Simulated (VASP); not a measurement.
## BN: single point with LDA

Crystal: BN.

```
B N
1.0
     2.50084    0.00000    0.00000
    -1.25042    2.16579    0.00000
     0.00000    0.00000    6.89314
B N
2 2
Direct
  0.33333 0.66667 0.25000
  0.66667 0.33333 0.75000
  0.66667 0.33333 0.25000
  0.33333 0.66667 0.75000
```

| Item | Value |
| --- | --- |
| Program | VASP 6.6.1 |
| Task | single point |
| Functional | LDA |
| Potentials or basis | VASP PAW LDA potentials, release 64 (B, N) |
| Cutoff | 600 eV |
| k mesh | 9 × 9 × 4 |
| Occupations | gaussian, width 0.01 eV |
| Spin | no spin polarisation |
| Dipole correction | no |
| Further INCAR settings | ALGO = Normal; EDIFF = 1e-06; NBANDS = 16 |

| Quantity | Value |
| --- | --- |
| Pressure | -3.5 GPa |
| Band gap on the k mesh | 4.26 eV (least direct gap 4.52 eV) |

Stress tensor (GPa, compression positive):
```
-4.61  0.00  0.00
 0.00 -4.61  0.00
 0.00  0.00 -1.38
```

Levels at points of the mesh, in eV from the valence-band top:
```csv
k point,band 6,band 7,band 8,band 9,band 10,band 11
"(0.00, 0.00, 0.00)",-1.34,-1.31,-1.31,4.70,9.57,11.47
"(0.00, 0.00, 0.50)",-1.33,-1.33,-1.33,6.91,6.91,11.52
```

Wall time 13 s on 1 thread of Intel Xeon 8481C (shared host), peak memory 0.14 GiB.

Caveat: the cell stands under tension. A k mesh can miss the band edges.
